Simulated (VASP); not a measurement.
Here is a VASP 6.6.1 calculation.

The input INCAR:

```
ALGO = Normal
EDIFF = 1E-6
ENCUT = 520
GGA = PE
ISIF = 2
ISMEAR = 0
LASPH = True
LCHARG = False
LREAL = False
LWAVE = False
NBANDS = 16
NELM = 60
PREC = Accurate
SIGMA = 0.15
```

Contents of KPOINTS:

```
k-points
0
Gamma
  14 14 14
```

The input POSCAR:

```
HgTe
1.0
    0.4044572852      3.4378869243      3.4378869243
    3.4378869243      0.4044572852      3.4378869243
    3.4378869243      3.4378869243      0.4044572852
Hg Te
1 1
Direct
    0.0000000000      0.0000000000      0.0000000000
    0.7500000000      0.7500000000      0.7500000000
```

Potentials or basis: VASP PAW PBE potentials, release 64 (Hg, Te).

The run is started by

```bash
$ cat potpaw_PBE.64/Hg/POTCAR potpaw_PBE.64/Te/POTCAR > POTCAR
$ mpirun -np 1 vasp_std > vasp.out
```

Question: Estimate the pressure.

Answer: 6.8 GPa.

Question: Estimate the largest force.

Answer: 0.853 eV/Å.

Question: Estimate the band gap on the k mesh.

Answer: Zero (filled and empty bands touch).

Forces in eV/Å, atoms in the order of the input:
```
Hg  -0.492 -0.492 -0.492
Te   0.492  0.492  0.492
```

Caveat: the cell stands under pressure; semilocal functionals underestimate gaps, so a narrow gap can read as zero; spin-orbit coupling is left out, which moves the levels of the heavy elements.

Time and hardware: the PBE single point behind this (2 atoms in its input) needed 7.9 min of wall time on one MPI rank of Intel Xeon 8259CL. The host was shared, so the time is rough.
